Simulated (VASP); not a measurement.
# ZnSe (F-43m) in VASP: further runs

The runs below take ZnSe through single point, with r2SCAN.

Program: VASP 6.6.1. These are calculated values, not measurements. Logs are shortened: lines on timing, memory, paths and dates and some standing lists are left out, and cuts for length are marked.

## (1) The cell of the first run

It takes space group F-43m (No. 216, cubic). Conventional cell: a = 5.666 Å, b = 5.666 Å, c = 5.666 Å, α = 90.00°, β = 90.00°, γ = 90.00°. Zn (site symmetry -43m) has 4 Se at 2.45 Å within 3.2 Å. Within 3.2 Å of Se (site symmetry -43m) lie 4 Zn at 2.45 Å.

## (2) Single point, r2SCAN

POSCAR

```
ZnSe
1.0
    0.0000000000      2.8332277306      2.8332277306
    2.8332277306      0.0000000000      2.8332277306
    2.8332277306      2.8332277306      0.0000000000
Zn Se
1 1
Direct
    0.0000000000      0.0000000000      0.0000000000
    0.2500000000      0.2500000000      0.2500000000
```

INCAR.step1

```
  PREC = Accurate
  ENCUT = 550
  ISMEAR = 0
  SIGMA = 0.02
  LREAL = F
  LASPH = T
  NELM = 120
  NBANDS = 16
  GGA = PE
  ALGO = Normal
  EDIFF = 1E-5
  LWAVE = T
  LCHARG = F
  GGA_COMPAT = F
```

INCAR.step2

```
  PREC = Accurate
  ENCUT = 550
  EDIFF = 1E-6
  ISMEAR = 0
  SIGMA = 0.02
  LREAL = F
  LASPH = T
  NELM = 120
  ALGO = Normal
  ISIF = 2
  LWAVE = F
  LCHARG = F
  METAGGA = R2SCAN
  LMIXTAU = T
  NBANDS = 16
  ISTART = 1
  GGA_COMPAT = F
```

KPOINTS

```
regular mesh
0
Gamma
  8 8 8
```

Potentials or basis: VASP PAW PBE potentials, release 64 (Zn, Se).

The run is started by

```console
$ cat potpaw_PBE.64/Zn/POTCAR potpaw_PBE.64/Se/POTCAR > POTCAR
$ cp INCAR.step1 INCAR
$ mpirun -np 1 vasp_std > vasp.out
$ cp INCAR.step2 INCAR
$ mpirun -np 1 vasp_std > vasp.out
```

OUTCAR:

```text
PREC = Accurate
   ENCUT = 550
   EDIFF = 1E-6
   ISMEAR = 0
   LREAL = F
   LASPH = T
   NELM = 120
   ISIF = 2
   METAGGA = R2SCAN
   ISTART = 1

 ion  position               nearest neighbor table
   1  0.000  0.000  0.000-   2 2.45   2 2.45   2 2.45   2 2.45
   2  0.250  0.250  0.250-   1 2.45   1 2.45   1 2.45   1 2.45

  LATTYP: Found a face centered cubic cell.
 ALAT       =     5.6664554612

  Lattice vectors:

 A1 = (   0.0000000000,   2.8332277306,   2.8332277306)
 A2 = (   2.8332277306,   0.0000000000,   2.8332277306)
 A3 = (   2.8332277306,   2.8332277306,   0.0000000000)

Analysis of symmetry for initial positions (statically):
=====================================================================
 Subroutine PRICEL returns:
 Original cell was already a primitive cell.

 Routine SETGRP: Setting up the symmetry group for a
 face centered cubic supercell.

 Subroutine GETGRP returns: Found 24 space group operations
 (whereof 24 operations were pure point group operations)
 out of a pool of 48 trial point group operations.

The static configuration has the point symmetry T_d .

Analysis of symmetry for dynamics (positions and initial velocities):
=====================================================================
 Subroutine PRICEL returns:
 Original cell was already a primitive cell.

 Routine SETGRP: Setting up the symmetry group for a
 face centered cubic supercell.

 Subroutine GETGRP returns: Found 24 space group operations
 (whereof 24 operations were pure point group operations)
 out of a pool of 48 trial point group operations.

The dynamic configuration has the point symmetry T_d .

 Subroutine INISYM returns: Found 24 space group operations
 (whereof 24 operations are pure point group operations),
 and found     1 'primitive' translations

----------------------------------------------------------------------------------------

                                     Primitive cell

  volume of cell :      45.4857

  direct lattice vectors                    reciprocal lattice vectors
     0.000000000  2.833227731  2.833227731    -0.176477166  0.176477166  0.176477166
     2.833227731  0.000000000  2.833227731     0.176477166 -0.176477166  0.176477166
     2.833227731  2.833227731  0.000000000     0.176477166  0.176477166 -0.176477166

  length of vectors
     4.006789082  4.006789082  4.006789082     0.305667418  0.305667418  0.305667418

  position of ions in fractional coordinates (direct lattice)
     0.000000000  0.000000000  0.000000000
     0.250000000  0.250000000  0.250000000

  ion indices of the primitive-cell ions
   primitive index   ion index
                 1           1
                 2           2

----------------------------------------------------------------------------------------

 KPOINTS: regular mesh

Automatic generation of k-mesh.
 Grid dimensions read from file:
 generate k-points for:    8    8    8

 Generating k-lattice:

  Cartesian coordinates                     Fractional coordinates (reciprocal lattice)
    -0.022059646  0.022059646  0.022059646     0.125000000  0.000000000  0.000000000
     0.022059646 -0.022059646  0.022059646     0.000000000  0.125000000  0.000000000
     0.022059646  0.022059646 -0.022059646     0.000000000  0.000000000  0.125000000

  Length of vectors
     0.038208427  0.038208427  0.038208427

  Shift w.r.t. Gamma in fractional coordinates (k-lattice)
     0.000000000  0.000000000  0.000000000

 Subroutine IBZKPT returns following result:
 ===========================================

 Found     29 irreducible k-points:

 Following reciprocal coordinates:
            Coordinates               Weight
  0.000000  0.000000  0.000000      1.000000
  0.125000  0.000000  0.000000      8.000000
  0.250000  0.000000  0.000000      8.000000
  0.375000  0.000000  0.000000      8.000000
  0.500000  0.000000  0.000000      4.000000
  0.125000  0.125000  0.000000      6.000000
[... 16 lines left out ...]
  0.500000  0.250000  0.125000     48.000000
 -0.375000  0.250000  0.125000     24.000000
 [... further k-points ...]
   k-points           NKPTS =     29   k-points in BZ     NKDIM =     29   number of bands    NBANDS=     16
   number of dos      NEDOS =    301   number of ions     NIONS =      2
   total plane-waves  NPLWV =  32768
   dimension x,y,z NGX =    32 NGY =   32 NGZ =   32
   dimension x,y,z NGXF=    64 NGYF=   64 NGZF=   64
   ions per type =               1   1
   NGX,Y,Z   is equivalent  to a cutoff of  13.28, 13.28, 13.28 a.u.
   NGXF,Y,Z  is equivalent  to a cutoff of  26.55, 26.55, 26.55 a.u.
 SYSTEM =  unknown system
   PREC   = accura    normal or accurate (medium, high low for compatibility)
   ISTART =      1    job   : 0-new  1-cont  2-samecut
   ICHARG =      0    charge: 1-file 2-atom 10-const
   ISPIN  =      1    spin polarized calculation?
   LNONCOLLINEAR =      F non collinear calculations
   LSORBIT =      F    spin-orbit coupling
   LASPH  =      T    aspherical Exc in radial PAW
   ENCUT  =  550.0 eV  40.42 Ry    6.36 a.u.   7.66  7.66  7.66*2*pi/ulx,y,z
   NELM   =    120;   NELMIN=  2; NELMDL=  0     # of ELM steps
   EDIFF  = 0.1E-05   stopping-criterion for ELM
   LREAL  =      F    real-space projection
[... 7 lines left out ...]
   TEBEG  =    0.0;   TEEND  =   0.0 temperature during run
   PSTRESS=    0.0 pullay stress
   NELECT =      18.0000    total number of electrons
   NUPDOWN=      -1.0000    fix difference up-down
   EMIN   =  10.00;   EMAX   =-10.00  energy-range for DOS
   EFERMI =   0.00;   METHOD = LEGACY
   ISMEAR =     0;   SIGMA  =   0.02  broadening in eV -4-tet -1-fermi 0-gaus
   EFERMI_NEDOS =   21; number of points for ismear=-14 and -15
   IALGO  =     38    algorithm
   IMIX   =      4    mixing-type and parameters
     AMIX     =   0.40;   BMIX     =  1.00
     AMIX_MAG =   1.60;   BMIX_MAG =  1.00
  volume/ion in A,a.u.               =      22.74       153.48
  Fermi-wavevector in a.u.,A,eV,Ry     =   1.201916  2.271292 19.655010  1.444603
  Thomas-Fermi vector in A             =   2.337712
   LORBIT       =      0    0 simple, 1 ext, 2 COOP (PROOUT), +10 PAW based schemes
   METAGGA = R2SCAN    functional components
   LHFCALC =     F    Hartree Fock is set to
   AEXX    =    0.0000 exact exchange contribution
   IVDW    =     0    specifies the selected vdW correction
   LEPSILON=     F    determine dielectric tensor
   LRPA    =     F    only Hartree local field effects (RPA)
 non-spin polarized calculation
 Gauss-broadening in eV      SIGMA  =   0.02
  energy-cutoff  :      550.00
  volume of cell :       45.49
 maximum number of plane-waves:      1363
   NGX = 15   NGY = 15   NGZ = 15

 number of electron      17.9999991 magnetization

 Free energy of the ion-electron system (eV)
  ---------------------------------------------------
  ext. energy  EPLUGINS =         0.00000000
  ---------------------------------------------------
  free energy    TOTEN  =       -24.90922767 eV

  energy without entropy =      -24.90922767  energy(sigma->0) =      -24.90922767

 E-fermi :   1.4271     XC(G=0):  -9.9228

 val. band max:        1.3033606885   @ k =   0.0000   0.0000   0.0000
 cond. band min:       3.1730410902   @ k =   0.0000   0.0000   0.0000
 fundamental gap:      1.8696804018
 Fermi energy:         1.4271248443

 k-point     1 :       0.0000    0.0000    0.0000
  band No.  band energies     occupation
      1     -12.4141      2.00000
      2      -5.3930      2.00000
      3      -5.3930      2.00000
      4      -5.3930      2.00000
      5      -4.9846      2.00000
      6      -4.9846      2.00000
[... 8 lines left out ...]
     15      13.3325      0.00000
     16      13.3325      0.00000

 k-point     2 :       0.1250    0.0000    0.0000
  band No.  band energies     occupation
      1     -12.3099      2.00000
      2      -5.3838      2.00000
      3      -5.3762      2.00000
      4      -5.3762      2.00000
      5      -4.9859      2.00000
      6      -4.9859      2.00000
[... 8 lines left out ...]
     15      12.5391      0.00000
     16      12.7867      0.00000

 k-point     3 :       0.2500    0.0000    0.0000
  band No.  band energies     occupation
      1     -12.0394      2.00000
      2      -5.3389      2.00000
      3      -5.3389      2.00000
      4      -5.3213      2.00000
      5      -4.9845      2.00000
      6      -4.9845      2.00000
[... 8 lines left out ...]
     15      12.3090      0.00000
     16      12.6280      0.00000

 k-point     4 :       0.3750    0.0000    0.0000
  band No.  band energies     occupation
      1     -11.7360      2.00000
      2      -5.3078      2.00000
      3      -5.3078      2.00000
      4      -5.1139      2.00000
      5      -4.9745      2.00000
      6      -4.9745      2.00000
[... 8 lines left out ...]
     15      13.4967      0.00000
     16      13.4967      0.00000

 k-point     5 :       0.5000    0.0000    0.0000
  band No.  band energies     occupation
      1     -11.5981      2.00000
      2      -5.2974      2.00000
      3      -5.2974      2.00000
      4      -4.9671      2.00000
      5      -4.9671      2.00000
      6      -4.8295      2.00000
[... 8 lines left out ...]
     15      15.1212      0.00000
     16      15.1212      0.00000

 k-point     6 :       0.1250    0.1250    0.0000
  band No.  band energies     occupation
      1     -12.2751      2.00000
      2      -5.3989      2.00000
      3      -5.3615      2.00000
      4      -5.3615      2.00000
      5      -4.9960      2.00000
      6      -4.9772      2.00000
[... 8 lines left out ...]
     15      13.2443      0.00000
     16      13.5633      0.00000
[... 267 lines left out ...]
 k-point    21 :       0.5000    0.5000    0.0000
  band No.  band energies     occupation
      1     -11.3202      2.00000
      2      -5.3342      2.00000
      3      -5.1256      2.00000
      4      -5.1256      2.00000
      5      -4.9344      2.00000
      6      -4.8056      2.00000
[... 8 lines left out ...]
     15      15.8983      0.00000
     16      16.4196      0.00000

 k-point    22 :       0.3750    0.2500    0.1250
  band No.  band energies     occupation
      1     -11.8278      2.00000
      2      -5.3406      2.00000
      3      -5.2831      2.00000
      4      -5.2535      2.00000
      5      -4.9996      2.00000
      6      -4.9598      2.00000
[... 8 lines left out ...]
     15      14.2492      0.00000
     16      15.5073      0.00000

 k-point    23 :       0.5000    0.2500    0.1250
  band No.  band energies     occupation
      1     -11.5743      2.00000
      2      -5.2874      2.00000
      3      -5.2560      2.00000
      4      -5.1081      2.00000
      5      -4.9723      2.00000
      6      -4.9247      2.00000
[... 8 lines left out ...]
     15      14.6493      0.00000
     16      15.7060      0.00000

 k-point    24 :      -0.3750    0.2500    0.1250
  band No.  band energies     occupation
      1     -11.4616      2.00000
      2      -5.2777      2.00000
      3      -5.2413      2.00000
      4      -5.0194      2.00000
      5      -4.9785      2.00000
      6      -4.7784      2.00000
[... 8 lines left out ...]
     15      14.7442      0.00000
     16      15.6269      0.00000

 [... further k-points ...]

------------------------ aborting loop because EDIFF is reached ----------------------------------------

  FORCE on cell =-STRESS in cart. coord.  units (eV):
  Direction    XX          YY          ZZ          XY          YZ          ZX
  --------------------------------------------------------------------------------------
  -------------------------------------------------------------------------------------
  Total        0.0159449      0.0159449      0.0159449      0.0000000     -0.0000000      0.0000000
  in kB        0.5616396      0.5616396      0.5616396      0.0000000     -0.0000000      0.0000000
  external PRESSURE =       0.5616396 kB  Pullay stress =       0.0000000 kB

 VOLUME and BASIS-vectors are now :
 -----------------------------------------------------------------------------
  energy-cutoff  :      550.00
  volume of cell :       45.49
      direct lattice vectors                 reciprocal lattice vectors
     0.000000000  2.833227731  2.833227731    -0.176477166  0.176477166  0.176477166
     2.833227731  0.000000000  2.833227731     0.176477166 -0.176477166  0.176477166
     2.833227731  2.833227731  0.000000000     0.176477166  0.176477166 -0.176477166

 POSITION                                       TOTAL-FORCE (eV/Angst)
 -----------------------------------------------------------------------------------
      0.00000      0.00000      0.00000        -0.000000     -0.000000     -0.000000
      1.41661      1.41661      1.41661         0.000000      0.000000      0.000000
 -----------------------------------------------------------------------------------
    total drift:                                0.000000      0.000000     -0.000000

  FREE ENERGIE OF THE ION-ELECTRON SYSTEM (eV)
  ---------------------------------------------------
  free  energy   TOTEN  =       -24.9092276650 eV

  energy  without entropy=      -24.9092276650  energy(sigma->0) =      -24.90922767
```

It took 2.8 min on 1 thread of Intel Xeon (Emerald Rapids), shared host; peak memory 0.19 GiB.

Results:

```
Free energy            : -24.9092 eV
Pressure               : 0.1 GPa
Band gap on the k mesh : 1.87 eV
```

Levels at points of the mesh, in eV from the valence-band top:
| k point | band 6 | band 7 | band 8 | band 9 | band 10 | band 11 | band 12 | band 13 |
| --- | --- | --- | --- | --- | --- | --- | --- | --- |
| (0.00, 0.00, 0.00) | -6.29 | 0.00 | 0.00 | 0.00 | 1.87 | 6.32 | 6.32 | 6.32 |
| (0.50, 0.00, 0.00) | -6.13 | -5.31 | -0.88 | -0.88 | 3.05 | 6.87 | 6.87 | 9.08 |
| (0.50, 0.50, 0.00) | -6.11 | -4.79 | -2.23 | -2.23 | 3.33 | 3.87 | 11.51 | 12.07 |

Caveat: the PAW data sets were made with another functional, which shifts forces and pressure a little.

## (3) Single point, r2SCAN

POSCAR

```
ZnSe
1.0
    0.0000000000      2.8340000000      2.8340000000
    2.8340000000      0.0000000000      2.8340000000
    2.8340000000      2.8340000000      0.0000000000
Zn Se
1 1
Direct
    0.0000000000      0.0000000000      0.0000000000
    0.2500000000      0.2500000000      0.2500000000
```

INCAR.step1

```
PREC = Accurate
ENCUT = 550
ISMEAR = 0
SIGMA = 0.1
LREAL = F
LASPH = T
NELM = 120
NBANDS = 16
GGA = PE
ALGO = Normal
EDIFF = 1E-5
LWAVE = T
LCHARG = F
GGA_COMPAT = F
```

INCAR.step2

```
PREC = Accurate
ENCUT = 550
EDIFF = 1E-6
ISMEAR = 0
SIGMA = 0.1
LREAL = F
LASPH = T
NELM = 120
ALGO = Normal
ISIF = 2
LWAVE = F
LCHARG = T
METAGGA = R2SCAN
LMIXTAU = T
LELF = T
LVHAR = T
NBANDS = 16
ISTART = 1
GGA_COMPAT = F
```

KPOINTS

```
Automatic mesh
0
Gamma
  6 6 6
```

Potentials or basis: VASP PAW PBE potentials, release 64 (Zn, Se).

The run is started by

```console
$ cat potpaw_PBE.64/Zn/POTCAR potpaw_PBE.64/Se/POTCAR > POTCAR
$ cp INCAR.step1 INCAR
$ mpirun -np 1 vasp_std > vasp.out
$ cp INCAR.step2 INCAR
$ mpirun -np 1 vasp_std > vasp.out
```

Run time: 71 s. Hardware: 1 thread of Intel Xeon 8481C, shared host; peak memory 0.19 GiB.

It converged, with:

```yaml
Free_energy: -24.9053 eV
Pressure: 0.0 GPa
Band_gap_on_the_k_mesh: 1.87 eV
```

Levels at points of the mesh, in eV from the valence-band top:
```
           k point  band 7  band 8  band 9  band 10  band 11  band 12
(0.00, 0.00, 0.00)    0.00    0.00    0.00     1.87     6.31     6.31
(0.50, 0.00, 0.00)   -5.30   -0.88   -0.88     3.05     6.86     6.86
(0.50, 0.50, 0.00)   -4.79   -2.23   -2.23     3.33     3.87    11.51
```

Caveat: the PAW data sets were made with another functional, which shifts forces and pressure a little.
